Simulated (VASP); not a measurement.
# Si2Ni in VASP: single point with PBE

Aim: the single point of Si2Ni with PBE.

All numbers are computed with VASP 6.6.1; they aren't measurements. Logs are shortened: lines on timing, memory, paths and dates and some standing lists are left out, and cuts for length are marked.

**1. The cell of the first run**

The cell holds a slab with vacuum, 9 atoms: a = 3.851 Å, b = 5.446 Å, c = 17.851 Å, α = 90.00°, β = 90.00°, γ = 90.00°.

**2. Single point, PBE**

INCAR

```
SYSTEM = Si2Ni
  PREC = Accurate
  ENCUT = 520
  EDIFF = 1E-6
  ISMEAR = 1
  SIGMA = 0.1
  LREAL = .FALSE.
  LASPH = .TRUE.
  NELM = 120
  ALGO = Normal
  ISIF = 2
  LWAVE = .FALSE.
  LCHARG = .TRUE.
  LDIPOL = .TRUE.
  IDIPOL = 3
  DIPOL = 0.5 0.5 0.500
  GGA = PE
  LELF = .TRUE.
  LVHAR = .TRUE.
  LVACPOTAV = .TRUE.
  NBANDS = 37
  GGA_COMPAT = .FALSE.
  NELMDL = -8
```

KPOINTS

```
Automatic mesh
0
G
  10 8 1
  0 0 0
```

POSCAR

```
Si2Ni
1.0
    3.8512300768      0.0000000000      0.0000000000
    0.0000000000      5.4464617359      0.0000000000
    0.0000000000      0.0000000000     17.8512244182
Ni Si
3 6
Direct
    0.0000000000      0.0000000000      0.3958706309
    0.5000000000      0.5000000000      0.5000009458
    0.0000000000      0.0000000000      0.6041312593
    0.5000000000      0.2668859200      0.3888775202
    0.5000000000      0.7331140800      0.3888775202
    0.0000000000      0.7472622764      0.5000009461
    0.0000000000      0.2527377236      0.5000009461
    0.5000000000      0.2668859057      0.6111243611
    0.5000000000      0.7331140943      0.6111243611
```

Potentials or basis: VASP PAW PBE potentials, release 64 (Ni, Si).

The run is started by

```bash
cat potpaw_PBE.64/Ni/POTCAR potpaw_PBE.64/Si/POTCAR > POTCAR
mpirun -np 1 vasp_std > vasp.out
```

OUTCAR:

```text
SYSTEM = Si2Ni
   PREC = Accurate
   ENCUT = 520
   EDIFF = 1E-6
   ISMEAR = 1
   LREAL = .FALSE.
   LASPH = .TRUE.
   NELM = 120
   ISIF = 2
   GGA = PE
   NELMDL = -8

 ion  position               nearest neighbor table
   1  0.000  0.000  0.396-   6 2.31   7 2.31   4 2.42   5 2.42   4 2.42   5 2.42
   2  0.500  0.500  0.500-   6 2.35   7 2.35   6 2.35   7 2.35   8 2.36   9 2.36   4 2.36   5 2.36

   3  0.000  0.000  0.604-   6 2.31   7 2.31   8 2.42   9 2.42   8 2.42   9 2.42
   4  0.500  0.267  0.389-   2 2.36   1 2.42   1 2.42   5 2.54   7 2.77   7 2.77   5 2.91
   5  0.500  0.733  0.389-   2 2.36   1 2.42   1 2.42   4 2.54   6 2.77   6 2.77   4 2.91
   6  0.000  0.747  0.500-   3 2.31   1 2.31   2 2.35   2 2.35   7 2.69   7 2.75   9 2.77   9 2.77
                             5 2.77   5 2.77
   7  0.000  0.253  0.500-   3 2.31   1 2.31   2 2.35   2 2.35   6 2.69   6 2.75   8 2.77   8 2.77
                             4 2.77   4 2.77
   8  0.500  0.267  0.611-   2 2.36   3 2.42   3 2.42   9 2.54   7 2.77   7 2.77   9 2.91
   9  0.500  0.733  0.611-   2 2.36   3 2.42   3 2.42   8 2.54   6 2.77   6 2.77   8 2.91

  LATTYP: Found a simple orthorhombic cell.
 ALAT       =     3.8512300768
 B/A-ratio  =     1.4142135441
 C/A-ratio  =     4.6352007183

  Lattice vectors:

 A1 = (   3.8512300768,   0.0000000000,   0.0000000000)
 A2 = (   0.0000000000,   5.4464617359,   0.0000000000)
 A3 = (   0.0000000000,   0.0000000000,  17.8512244182)

Analysis of symmetry for initial positions (statically):
=====================================================================
 Subroutine PRICEL returns:
 Original cell was already a primitive cell.

 Routine SETGRP: Setting up the symmetry group for a
 simple orthorhombic supercell.

 Subroutine GETGRP returns: Found  8 space group operations
 (whereof  8 operations were pure point group operations)
 out of a pool of  8 trial point group operations.

The static configuration has the point symmetry D_2h.

Analysis of symmetry for dynamics (positions and initial velocities):
=====================================================================
 Subroutine PRICEL returns:
 Original cell was already a primitive cell.

 Routine SETGRP: Setting up the symmetry group for a
 simple orthorhombic supercell.

 Subroutine GETGRP returns: Found  8 space group operations
 (whereof  8 operations were pure point group operations)
 out of a pool of  8 trial point group operations.

The dynamic configuration has the point symmetry D_2h.

 Subroutine INISYM returns: Found  8 space group operations
 (whereof  8 operations are pure point group operations),
 and found     1 'primitive' translations

[... 125 lines left out ...]
   IALGO  =     38    algorithm
   IMIX   =      4    mixing-type and parameters
     AMIX     =   0.40;   BMIX     =  1.00
     AMIX_MAG =   1.60;   BMIX_MAG =  1.00
  volume/ion in A,a.u.               =      41.60       280.76
  Fermi-wavevector in a.u.,A,eV,Ry     =   0.858510  1.622349 10.028034  0.737040
  Thomas-Fermi vector in A             =   1.975726
   LORBIT       =      0    0 simple, 1 ext, 2 COOP (PROOUT), +10 PAW based schemes
   GGA     = PE    functional components
   LHFCALC =     F    Hartree Fock is set to
   AEXX    =    0.0000 exact exchange contribution
   IVDW    =     0    specifies the selected vdW correction
   LEPSILON=     F    determine dielectric tensor
   LRPA    =     F    only Hartree local field effects (RPA)
 non-spin polarized calculation
 Methfessel and Paxton  Order N= 1 SIGMA  =   0.10
  energy-cutoff  :      520.00
  volume of cell :      374.44
 maximum number of plane-waves:     10125
 NGX is ok and might be reduce to    30
   NGX = 15   NGY = 21   NGZ = 67

 number of electron      54.0000040 magnetization

 dipolmoment           0.000000      0.000000     -0.000618 electrons x Angstroem

 Free energy of the ion-electron system (eV)
  ---------------------------------------------------
  ext. energy  EPLUGINS =         0.00000000
  ---------------------------------------------------
  free energy    TOTEN  =       -48.78964615 eV

  energy without entropy =      -48.78806063  energy(sigma->0) =      -48.78911764

 E-fermi :  -0.2323     XC(G=0):  -4.8053

 val. band max:       -0.2479182761   @ k =   0.3000   0.1250   0.0000
 cond. band min:      -0.2320191519   @ k =   0.4000   0.0000   0.0000
 fundamental gap:      0.0158991242
 Fermi energy:        -0.2322694516

 k-point     1 :       0.0000    0.0000    0.0000
  band No.  band energies     occupation
      1     -12.3624      2.00000
      2     -10.0917      2.00000
      3      -8.5031      2.00000
      4      -7.6409      2.00000
      5      -6.7113      2.00000
      6      -6.5986      2.00000
[... 949 lines left out ...]
     36       3.9274      0.00000
     37       4.2003      0.00000

 [... further k-points ...]

------------------------ aborting loop because EDIFF is reached ----------------------------------------

  FORCE on cell =-STRESS in cart. coord.  units (eV):
  Direction    XX          YY          ZZ          XY          YZ          ZX
  --------------------------------------------------------------------------------------
  -------------------------------------------------------------------------------------
  Total      -10.8429535     -8.7406457      0.0359488     -0.0000000      0.0000000      0.0000000
  in kB      -46.3955415    -37.4000487      0.1538201     -0.0000000      0.0000000      0.0000000
  external PRESSURE =     -27.8805900 kB  Pullay stress =       0.0000000 kB

 VOLUME and BASIS-vectors are now :
 -----------------------------------------------------------------------------
  energy-cutoff  :      520.00
  volume of cell :      374.44
      direct lattice vectors                 reciprocal lattice vectors
     3.851230077  0.000000000  0.000000000     0.259657299  0.000000000  0.000000000
     0.000000000  5.446461736  0.000000000     0.000000000  0.183605439  0.000000000
     0.000000000  0.000000000 17.851224418     0.000000000  0.000000000  0.056018566

 POSITION                                       TOTAL-FORCE (eV/Angst)
 -----------------------------------------------------------------------------------
      0.00000      0.00000      7.06678         0.000000      0.000000     -0.018055
      1.92562      2.72323      8.92563         0.000000      0.000000     -0.000000
      0.00000      0.00000     10.78448         0.000000      0.000000      0.018055
      1.92562      1.45358      6.94194        -0.000000      0.017515      0.002792
      1.92562      3.99288      6.94194        -0.000000     -0.017515      0.002792
      0.00000      4.06994      8.92563         0.000000     -0.019615     -0.000000
      0.00000      1.37653      8.92563        -0.000000      0.019615     -0.000000
      1.92562      1.45358     10.90932         0.000000      0.017515     -0.002792
      1.92562      3.99288     10.90932        -0.000000     -0.017515     -0.002792
 -----------------------------------------------------------------------------------
    total drift:                                0.000000      0.000000     -0.052267

  FREE ENERGIE OF THE ION-ELECTRON SYSTEM (eV)
  ---------------------------------------------------
  free  energy   TOTEN  =       -48.7896461516 eV

  energy  without entropy=      -48.7880606252  energy(sigma->0) =      -48.78911764

 vacuum level on the upper side and lower side of the slab         4.728         4.733
```

stdout:

```text
POSCAR found type information on POSCAR NiSi
 POSCAR found :  2 types and       9 ions
 scaLAPACK will be used
 LDA part: xc-table for (Slater+PW92), standard interpolation
 POSCAR, INCAR and KPOINTS ok, starting setup
 FFT: planning ... GRIDC
 FFT: planning ... GRID_SOFT
 FFT: planning ... GRID
 WAVECAR not read
 entering main loop
 -----------------------------------------------------------------------------
|                                                                             |
|           W    W    AA    RRRRR   N    N  II  N    N   GGGG   !!!           |
|           W    W   A  A   R    R  NN   N  II  NN   N  G    G  !!!           |
|           W    W  A    A  R    R  N N  N  II  N N  N  G       !!!           |
|           W WW W  AAAAAA  RRRRR   N  N N  II  N  N N  G  GGG   !            |
|           WW  WW  A    A  R   R   N   NN  II  N   NN  G    G                |
|           W    W  A    A  R    R  N    N  II  N    N   GGGG   !!!           |
|                                                                             |
|     Did not find any points to average over, which means that no vacuum     |
|     field-free region was found. Please increase the size of  your cell     |
|     in the dimension of the dipole correction to obtain accurate            |
|     workfunction values.                                                    |
|                                                                             |
 -----------------------------------------------------------------------------
```

It took 28 min on 1 thread of Oxide Virtual Turin-like, shared host; peak memory 0.61 GiB.

What came out:

```yaml
Free_energy: -48.7896 eV
Largest_force: 0.020 eV/Å
Band_gap_on_the_k_mesh: zero (bands 27 and 28 overlap by 1.22 eV)
```

Forces on the atoms (eV/Å):
```
Ni   0.000  0.000 -0.018
Ni   0.000  0.000  0.000
Ni   0.000  0.000  0.018
Si   0.000  0.018  0.003
Si   0.000 -0.018  0.003
Si   0.000 -0.020  0.000
Si   0.000  0.020  0.000
Si   0.000  0.018 -0.003
Si   0.000 -0.018 -0.003
```
